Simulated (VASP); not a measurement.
Set up this calculation in VASP 6.6.1, as the native input.

```
Task                   : single point
Functional             : r2SCAN
Potentials or basis    : VASP PAW PBE potentials, release 64 (Fe)
Cutoff                 : 520 eV
k mesh                 : 16 × 16 × 16
Occupations            : gaussian, width 0.2 eV
Spin                   : no spin polarisation
Dipole correction      : no
Further INCAR settings : ALGO = Normal; EDIFF = 1e-07; NBANDS = 10
```

Crystal: Fe.

```xyz
1
Lattice="-1.3650 1.3650 1.3650 1.3650 -1.3650 1.3650 1.3650 1.3650 -1.3650" Properties=species:S:1:pos:R:3 pbc="T T T"
Fe    0.0000    0.0000    0.0000
```

These files were run (other wordings do the same):

POSCAR

```
Fe
1.0
   -1.3650158294      1.3650158294      1.3650158294
    1.3650158294     -1.3650158294      1.3650158294
    1.3650158294      1.3650158294     -1.3650158294
Fe
1
Direct
    0.0000000000      0.0000000000      0.0000000000
```

INCAR.step1

```
ALGO = Normal
EDIFF = 1E-4
ENCUT = 520
GGA = PE
ISMEAR = 0
LASPH = T
LCHARG = F
LREAL = F
LWAVE = T
NBANDS = 10
NELM = 80
PREC = Accurate
SIGMA = 0.2
```

INCAR.step2

```
ALGO = Normal
EDIFF = 1E-7
ENCUT = 520
ISIF = 2
ISMEAR = 0
ISTART = 1
LASPH = T
LCHARG = T
LELF = T
LMIXTAU = T
LREAL = F
LVHAR = T
LWAVE = F
METAGGA = R2SCAN
NBANDS = 10
NELM = 80
PREC = Accurate
SIGMA = 0.2
```

KPOINTS

```
k-points
0
Gamma
  16 16 16
```

Potentials or basis: VASP PAW PBE potentials, release 64 (Fe).

The run is started by

```sh
$ cat potpaw_PBE.64/Fe/POTCAR > POTCAR
$ cp INCAR.step1 INCAR
$ mpirun -np 1 vasp_std > vasp.out
$ cp INCAR.step2 INCAR
$ mpirun -np 1 vasp_std > vasp.out
```

It gave:

```json
{
 "Pressure": "0.3 GPa",
 "Band gap on the k mesh": "zero (band 4 reaches 7.98 eV, above the bottom of band 5 at 5.85 eV)"
}
```

Caveat: the PAW data sets were made with another functional, which shifts forces and pressure a little; the run has no spin polarisation.

It took 100 s on 1 thread of Intel Xeon 8259CL, on a shared host, peak memory 0.13 GiB.
